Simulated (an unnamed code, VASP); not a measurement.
# Re: VASP beside the unnamed code

```xyz
3
Lattice="1.3839 0.7990 6.5646 -1.3839 0.7990 6.5646 0.0000 -1.5980 6.5646" Properties=species:S:1:pos:R:3 pbc="T T T"
Re    0.0000    0.0000    0.0000
Re    0.0000    0.0000    4.3755
Re    0.0000    0.0000   15.3184
```

Change from the starting cell: zz strain of -2 %, crystal datasets.

Alike in both runs: task electric field gradients; functional PBEsol; k mesh 15 × 15 × 15; occupations fermi-dirac, width 0.05 eV; no spin polarisation.

```csv
,VASP,unnamed code
version,VASP 6.6.1,unnamed code
potentials or method,"VASP PAW PBE potentials, release 64 (Re), cutoff 520 eV","all-electron PAW with datasets made for the crystal, scalar-relativistic"
```

```tsv
	VASP	unnamed code	unnamed code less VASP
pressure (GPa)	1.4	1.4	+0.03
traceless stress, the component that is largest in VASP (GPa)	5.63	5.73	+0.100
rms of the force components (eV/Å)	0.010	0.011	+0.0008
size of Vzz on the site where it differs most (V/Å²)	71.8	46.9	-24.82
```

VASP's potentials were made for PBE, not for PBEsol. Atom by atom the forces differ by 0.001 eV/Å (rms over components). The unnamed code ran all-electron here, and VASP with PAW potentials.

Neither program's run includes spin-orbit coupling.

Time and hardware:

|  | VASP | unnamed code |
| --- | --- | --- |
| wall time | not given | 290 s |
| run on | 1 core | 1 thread |
| processor | Intel Xeon Platinum 8124M (Skylake/Cascade Lake) | Arm Neoverse V1 |
| launch command | `mpirun -np 1 vasp_std > vasp.out` | `dft run input.yaml --threads 1 --pin off --max-ram 6144MiB --backend cpu --events-out ev --progress --plain --runs-dir out` |

Each run was timed once on a host shared with other jobs, which can slow it. A time includes anything else that the run computed. The unnamed code was a development build. These times show the scale of the cost.
